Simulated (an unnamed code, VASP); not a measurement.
**Mn: VASP beside the unnamed code**

Contents of INCAR:

```
SYSTEM = Mn
ALGO = Fast
EDIFF = 1E-6
EDIFFG = -0.01
ENCUT = 600
GGA = PS
IBRION = 2
ISIF = 3
ISMEAR = 0
ISPIN = 2
LASPH = .TRUE.
LCHARG = .FALSE.
LMAXMIX = 4
LORBIT = 11
LREAL = .FALSE.
LWAVE = .FALSE.
MAGMOM = 0.1
NELM = 150
NSW = 80
PREC = Accurate
SIGMA = 0.1
```

The input KPOINTS:

```
k-points
0
G
  20 20 20
  0 0 0
```

File POSCAR:

```
Mn
1.0
    0.0000000000      1.7308212548      1.7308212548
    1.7308212548      0.0000000000      1.7308212548
    1.7308212548      1.7308212548      0.0000000000
Mn
1
Direct
    0.0000000000      0.0000000000      0.0000000000
```

Input for the unnamed code:

```yaml
crystal:
  lattice:
    - [0.0, 1.7308212548, 1.7308212548]
    - [1.7308212548, 0.0, 1.7308212548]
    - [1.7308212548, 1.7308212548, 0.0]
  atoms:
    - { symbol: Mn, position: [0.0, 0.0, 0.0], spin: 0.1 }
basis:
  ecutwfc: 420
kpoints:
  mp_grid: { grid: [20, 20, 20] }
hamiltonian:
  xc: pbesol
scf:
  occupations: { method: gaussian, width: 0.1 }
output:
  forces: true
  stress: true
  eigenvalues: true
  populations: true
magnetization:
  spin_polarized: true
relax:
  adjacent_minimum: "off"
  f_tol: 0.01
  max_steps: 60
  cell: { stress_tol: 0.1 }
```

Alike in both runs: task relaxation of cell and atoms; functional PBEsol; k mesh 20 × 20 × 20; occupations gaussian, width 0.1 eV; collinear spin.

|  | VASP | unnamed code |
| --- | --- | --- |
| version | VASP 6.6.1 | unnamed code |
| potentials or method | VASP PAW PBE potentials, release 64 (Mn_pv) | scalar-relativistic, plane waves, PAW |
| plane-wave cutoff (eV) | 600 | 420 |
| valence electrons in the cell | 13 | 15 |

|  | VASP | unnamed code | unnamed code less VASP |
| --- | --- | --- | --- |
| gap on the k mesh at the Fermi level, each at its own relaxed structure (eV) | none | none | - |
| net moment per atom (μB) | 0.00 | 0.00 | 0.000 |
| relaxed volume (Å³/atom) | 10.35 | 10.36 | +0.006 |
| relaxed length of the cell vector where the two differ most in proportion (Å) | 2.446 | 2.447 | +0.0005 |

VASP's potentials were made for PBE, not for PBEsol. A gap of «none» marks a metal or a gap that the smearing closes. VASP's potentials hold 13 valence electrons a cell and the unnamed code's 15, so a difference there can come from the potentials and not from the codes. The unnamed code's warnings: seeded moment not kept.

Cost of the runs:

|  | VASP | unnamed code |
| --- | --- | --- |
| wall time | not given | 11 s |
| run on | 1 core | 1 thread |
| processor | Intel Xeon 6975P-C (Granite Rapids) | AMD EPYC 9R45 (Zen 5) |
| launch command | `mpirun -np 1 vasp_std > vasp.out` | `dft run input.yaml --threads 1 --pin off --max-ram 2560MiB --backend cpu --events-out ev --progress --plain --runs-dir out` |

Each run was timed once on a host shared with other jobs, which can slow it. The unnamed code's time covers its whole relaxation, of 4 steps. The unnamed code was a development build.
